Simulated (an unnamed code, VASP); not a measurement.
# One calculation of SiO2, two programs

```xyz
9
Lattice="4.9414 0.0018 0.0218 -2.4692 4.3970 -0.0430 0.0238 -0.0406 5.6227" Properties=species:S:1:pos:R:3 pbc="T T T"
Si   -1.1268    2.1454    1.8745
Si    1.3993    2.1794    3.8191
Si    2.5600   -0.0612    0.0095
O     1.0524    3.4389    4.6345
O     2.5697    2.4734    2.8378
O     3.3625    0.9077    0.9585
O     1.5017    0.7936    4.7052
O    -0.0239    1.8820    2.7112
O    -0.8984    3.5467    0.9070
```

Change from the starting cell: kmesh displaced: [4, 4, 2] Gamma-centred.

Alike in both runs: task single point; functional PBE; k mesh 4 × 4 × 2; occupations gaussian, width 0.02 eV; no spin polarisation.

|  | VASP | unnamed code |
| --- | --- | --- |
| version | VASP 6.6.1 | unnamed code |
| potentials or method | VASP PAW PBE potentials, release 64 (Si, O), cutoff 520 eV | scalar-relativistic, plane waves, PAW |
| valence electrons in the cell | 48 | 48 |

VASP gave:

| Property | Result |
| --- | --- |
| gap on the k mesh at the Fermi level (eV) | 5.33 |
| least direct gap on the mesh (eV) | 5.49 |
| pressure (GPa) | 11.2 |
| traceless stress, the component that is largest in VASP (GPa) | 7.64 |
| rms of the force components (eV/Å) | 3.744 |

Estimate the unnamed code's values.

gap on the k mesh at the Fermi level (eV): 5.33; least direct gap on the mesh (eV): 5.49; pressure (GPa): 11.2; traceless stress, the component that is largest in VASP (GPa): 7.76; rms of the force components (eV/Å): 3.768.

Atom by atom the forces differ by 0.044 eV/Å (rms over components). With one functional, cell and mesh, what is left measures potentials, basis and numerics.

The k mesh is coarse, so the values compare programs but aren't converged.

Run times:

- unnamed code: 3.3 s of wall time on 2 threads of an Intel Xeon Platinum 8259CL (Skylake/Cascade Lake), started by `dft run input.yaml --threads 2 --pin off --max-ram 5120MiB --backend cpu --events-out ev --progress --plain --runs-dir out`.

Each time is that of a single run on a host shared with other jobs, which can slow it. A time includes anything else that the run computed. The unnamed code was a development build.
